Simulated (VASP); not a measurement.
# Mo (Im-3m) in VASP: single point with PBE

Aim: the single point of Mo with PBE.

All numbers are computed with VASP 6.6.1; they aren't measurements. Logs are shortened: lines on timing, memory, paths and dates and some standing lists are left out, and cuts for length are marked.

### 1 The cell of the first run

It takes space group Im-3m (No. 229, cubic). Conventional cell: a = 3.160 Å, b = 3.160 Å, c = 3.160 Å, α = 90.00°, β = 90.00°, γ = 90.00°. Within 3.6 Å of Mo (site symmetry m-3m) lie 14 Mo at 2.74 to 3.16 Å.

### 2 Single point, PBE

INCAR

```
PREC = Accurate
ENCUT = 500
EDIFF = 1E-6
ISMEAR = 0
SIGMA = 0.1
LREAL = False
LASPH = True
NELM = 120
ALGO = Normal
ISIF = 2
LWAVE = False
LCHARG = False
GGA = PE
NBANDS = 13
GGA_COMPAT = False
```

KPOINTS

```
regular mesh
0
Gamma
  18 18 18
```

POSCAR

```
Mo
1.0
   -1.5802308366      1.5802308366      1.5802308366
    1.5802308366     -1.5802308366      1.5802308366
    1.5802308366      1.5802308366     -1.5802308366
Mo
1
Direct
    0.0000000000      0.0000000000      0.0000000000
```

Potentials or basis: VASP PAW PBE potentials, release 64 (Mo_sv).

Started as:

```bash
$ cat potpaw_PBE.64/Mo_sv/POTCAR > POTCAR
$ mpirun -np 1 vasp_std > vasp.out
```

OUTCAR:

```text
PREC = Accurate
   ENCUT = 500
   EDIFF = 1E-6
   ISMEAR = 0
   LREAL = False
   LASPH = True
   NELM = 120
   ISIF = 2
   GGA = PE

 ion  position               nearest neighbor table
   1  0.000  0.000  0.000-

  LATTYP: Found a body centered cubic cell.
 ALAT       =     3.1604616732

  Lattice vectors:

 A1 = (  -1.5802308366,   1.5802308366,   1.5802308366)
 A2 = (   1.5802308366,  -1.5802308366,   1.5802308366)
 A3 = (   1.5802308366,   1.5802308366,  -1.5802308366)

Analysis of symmetry for initial positions (statically):
=====================================================================
 Subroutine PRICEL returns:
 Original cell was already a primitive cell.

 Routine SETGRP: Setting up the symmetry group for a
 body centered cubic supercell.

 Subroutine GETGRP returns: Found 48 space group operations
 (whereof 48 operations were pure point group operations)
 out of a pool of 48 trial point group operations.

The static configuration has the point symmetry O_h .

Analysis of symmetry for dynamics (positions and initial velocities):
=====================================================================
 Subroutine PRICEL returns:
 Original cell was already a primitive cell.

 Routine SETGRP: Setting up the symmetry group for a
 body centered cubic supercell.

 Subroutine GETGRP returns: Found 48 space group operations
 (whereof 48 operations were pure point group operations)
 out of a pool of 48 trial point group operations.

The dynamic configuration has the point symmetry O_h .

 Subroutine INISYM returns: Found 48 space group operations
 (whereof 48 operations are pure point group operations),
 and found     1 'primitive' translations

----------------------------------------------------------------------------------------

                                     Primitive cell

  volume of cell :      15.7842

  direct lattice vectors                    reciprocal lattice vectors
    -1.580230837  1.580230837  1.580230837     0.000000000  0.316409469  0.316409469
     1.580230837 -1.580230837  1.580230837     0.316409469  0.000000000  0.316409469
     1.580230837  1.580230837 -1.580230837     0.316409469  0.316409469  0.000000000

  length of vectors
     2.737040097  2.737040097  2.737040097     0.447470562  0.447470562  0.447470562

  position of ions in fractional coordinates (direct lattice)
     0.000000000  0.000000000  0.000000000

  ion indices of the primitive-cell ions
   primitive index   ion index
                 1           1

----------------------------------------------------------------------------------------

 KPOINTS: regular mesh

Automatic generation of k-mesh.
 Grid dimensions read from file:
 generate k-points for:   18   18   18

 Generating k-lattice:

  Cartesian coordinates                     Fractional coordinates (reciprocal lattice)
     0.000000000  0.017578304  0.017578304     0.055555556  0.000000000  0.000000000
     0.017578304  0.000000000  0.017578304     0.000000000  0.055555556  0.000000000
     0.017578304  0.017578304  0.000000000     0.000000000  0.000000000  0.055555556

  Length of vectors
     0.024859476  0.024859476  0.024859476

  Shift w.r.t. Gamma in fractional coordinates (k-lattice)
     0.000000000  0.000000000  0.000000000

 Subroutine IBZKPT returns following result:
 ===========================================

 Found    195 irreducible k-points:

 Following reciprocal coordinates:
            Coordinates               Weight
  0.000000  0.000000  0.000000      1.000000
  0.055556  0.000000  0.000000     12.000000
  0.111111  0.000000  0.000000     12.000000
  0.166667  0.000000  0.000000     12.000000
  0.222222  0.000000  0.000000     12.000000
  0.277778  0.000000  0.000000     12.000000
[... 16 lines left out ...]
  0.333333  0.111111  0.000000     48.000000
  0.388889  0.111111 -0.000000     48.000000
 [... further k-points ...]
   k-points           NKPTS =    195   k-points in BZ     NKDIM =    195   number of bands    NBANDS=     13
   number of dos      NEDOS =    301   number of ions     NIONS =      1
   total plane-waves  NPLWV =   8000
   dimension x,y,z NGX =    20 NGY =   20 NGZ =   20
   dimension x,y,z NGXF=    40 NGYF=   40 NGZF=   40
   ions per type =               1
   NGX,Y,Z   is equivalent  to a cutoff of  12.15, 12.15, 12.15 a.u.
   NGXF,Y,Z  is equivalent  to a cutoff of  24.30, 24.30, 24.30 a.u.
 SYSTEM =  unknown system
   PREC   = accura    normal or accurate (medium, high low for compatibility)
   ISTART =      0    job   : 0-new  1-cont  2-samecut
   ICHARG =      2    charge: 1-file 2-atom 10-const
   ISPIN  =      1    spin polarized calculation?
   LNONCOLLINEAR =      F non collinear calculations
   LSORBIT =      F    spin-orbit coupling
   LASPH  =      T    aspherical Exc in radial PAW
   ENCUT  =  500.0 eV  36.75 Ry    6.06 a.u.   4.99  4.99  4.99*2*pi/ulx,y,z
   NELM   =    120;   NELMIN=  2; NELMDL= -5     # of ELM steps
   EDIFF  = 0.1E-05   stopping-criterion for ELM
   LREAL  =      F    real-space projection
   EDIFFG = 0.1E-04   stopping-criterion for IOM
   NSW    =      0    number of steps for IOM
   IBRION =     -1    ionic relax: 0-MD 1-quasi-New 2-CG
   NFREE  =      0    steps in history (QN), initial steepest desc. (CG)
   ISIF   =      2    stress and relaxation
   ISYM   =      2    0-nonsym 1-usesym 2-fastsym
   POTIM  = 0.5000    time-step for ionic-motion
   TEBEG  =    0.0;   TEEND  =   0.0 temperature during run
   PSTRESS=    0.0 pullay stress
   NELECT =      14.0000    total number of electrons
   NUPDOWN=      -1.0000    fix difference up-down
   EMIN   =  10.00;   EMAX   =-10.00  energy-range for DOS
   EFERMI =   0.00;   METHOD = LEGACY
   ISMEAR =     0;   SIGMA  =   0.10  broadening in eV -4-tet -1-fermi 0-gaus
   EFERMI_NEDOS =   21; number of points for ismear=-14 and -15
   IALGO  =     38    algorithm
   IMIX   =      4    mixing-type and parameters
     AMIX     =   0.40;   BMIX     =  1.00
     AMIX_MAG =   1.60;   BMIX_MAG =  1.00
  volume/ion in A,a.u.               =      15.78       106.52
  Fermi-wavevector in a.u.,A,eV,Ry     =   1.572933  2.972413 33.662436  2.474119
  Thomas-Fermi vector in A             =   2.674293
   LORBIT       =      0    0 simple, 1 ext, 2 COOP (PROOUT), +10 PAW based schemes
   GGA     = PE    functional components
   LHFCALC =     F    Hartree Fock is set to
   AEXX    =    0.0000 exact exchange contribution
   IVDW    =     0    specifies the selected vdW correction
   LEPSILON=     F    determine dielectric tensor
   LRPA    =     F    only Hartree local field effects (RPA)
 non-spin polarized calculation
 Gauss-broadening in eV      SIGMA  =   0.10
  energy-cutoff  :      500.00
  volume of cell :       15.78
 maximum number of plane-waves:       418
   NGX =  9   NGY =  9   NGZ =  9

 number of electron      14.0000004 magnetization

 Free energy of the ion-electron system (eV)
  ---------------------------------------------------
  ext. energy  EPLUGINS =         0.00000000
  ---------------------------------------------------
  free energy    TOTEN  =       -10.93494570 eV

  energy without entropy =      -10.93229334  energy(sigma->0) =      -10.93361952

 E-fermi :  12.4553     XC(G=0): -13.3358

 val. band max:       12.4357465618   @ k =   0.3889   0.1111  -0.0000
 cond. band min:      12.4590940141   @ k =  -0.3889   0.4444   0.2778
 fundamental gap:      0.0233474523
 Fermi energy:        12.4553382546

 k-point     1 :       0.0000    0.0000    0.0000
  band No.  band energies     occupation
      1     -48.8420      2.00000
      2     -22.1303      2.00000
      3     -22.1303      2.00000
      4     -22.1303      2.00000
      5       5.2342      2.00000
      6      11.0924      2.00000
      7      11.0924      2.00000
      8      11.0924      2.00000
      9      14.0823      0.00000
     10      14.0823      0.00000
     11      27.2550      0.00000
     12      27.2550      0.00000
     13      27.2550      0.00000

 k-point     2 :       0.0556    0.0000    0.0000
  band No.  band energies     occupation
      1     -48.8345      2.00000
      2     -22.1742      2.00000
      3     -22.1439      2.00000
      4     -22.1306      2.00000
      5       5.3700      2.00000
      6      11.0159      2.00000
      7      11.0803      2.00000
      8      11.2190      2.00000
      9      13.9685      0.00000
     10      14.0842      0.00000
     11      27.3569      0.00000
     12      27.4833      0.00000
     13      27.5212      0.00000

 k-point     3 :       0.1111    0.0000    0.0000
  band No.  band energies     occupation
      1     -48.8128      2.00000
      2     -22.2992      2.00000
      3     -22.1827      2.00000
      4     -22.1315      2.00000
      5       5.7577      2.00000
      6      10.8035      2.00000
      7      11.0267      2.00000
      8      11.5936      2.00000
      9      13.7172      0.00000
     10      14.0950      0.00000
     11      27.5994      0.00000
     12      28.1487      0.00000
     13      28.1807      0.00000
[... 305 lines left out ...]
 k-point    23 :       0.3333    0.1111    0.0000
  band No.  band energies     occupation
      1     -48.6086      2.00000
      2     -23.3093      2.00000
      3     -22.5562      2.00000
      4     -22.1982      2.00000
      5       7.7118      2.00000
      6       9.3625      2.00000
      7      11.8100      2.00000
      8      13.8630      0.00000
      9      14.8541      0.00000
     10      16.8914      0.00000
     11      24.9987      0.00000
     12      25.8353      0.00000
     13      30.2213      0.00000

 k-point    24 :       0.3889    0.1111   -0.0000
  band No.  band energies     occupation
      1     -48.5875      2.00000
      2     -23.4037      2.00000
      3     -22.6014      2.00000
      4     -22.2001      2.00000
      5       7.5799      2.00000
      6       9.2367      2.00000
      7      12.4357      1.21827
      8      13.9824      0.00000
      9      15.1009      0.00000
     10      17.7568      0.00000
     11      24.0213      0.00000
     12      25.1822      0.00000
     13      29.3151      0.00000

 [... further k-points ...]

------------------------ aborting loop because EDIFF is reached ----------------------------------------

  FORCE on cell =-STRESS in cart. coord.  units (eV):
  Direction    XX          YY          ZZ          XY          YZ          ZX
  --------------------------------------------------------------------------------------
  -------------------------------------------------------------------------------------
  Total        0.0520578      0.0520578      0.0520578      0.0000000      0.0000000     -0.0000000
  in kB        5.2841420      5.2841420      5.2841420      0.0000000      0.0000000     -0.0000000
  external PRESSURE =       5.2841420 kB  Pullay stress =       0.0000000 kB

 VOLUME and BASIS-vectors are now :
 -----------------------------------------------------------------------------
  energy-cutoff  :      500.00
  volume of cell :       15.78
      direct lattice vectors                 reciprocal lattice vectors
    -1.580230837  1.580230837  1.580230837     0.000000000  0.316409469  0.316409469
     1.580230837 -1.580230837  1.580230837     0.316409469  0.000000000  0.316409469
     1.580230837  1.580230837 -1.580230837     0.316409469  0.316409469  0.000000000

 POSITION                                       TOTAL-FORCE (eV/Angst)
 -----------------------------------------------------------------------------------
      0.00000      0.00000      0.00000        -0.000000      0.000000      0.000000
 -----------------------------------------------------------------------------------
    total drift:                                0.000000     -0.000000     -0.000000

  FREE ENERGIE OF THE ION-ELECTRON SYSTEM (eV)
  ---------------------------------------------------
  free  energy   TOTEN  =       -10.9349456960 eV

  energy  without entropy=      -10.9322933357  energy(sigma->0) =      -10.93361952
```

It took 42 s on 1 thread of Intel Xeon 8259CL, shared host; peak memory 0.15 GiB.

What came out:

```
Free energy            : -10.9349 eV
Pressure               : 0.5 GPa
Band gap on the k mesh : zero (bands 7 and 8 overlap by 5.27 eV)
```

The gap in the log of VASP goes by the Fermi energy; the results here count the filled bands.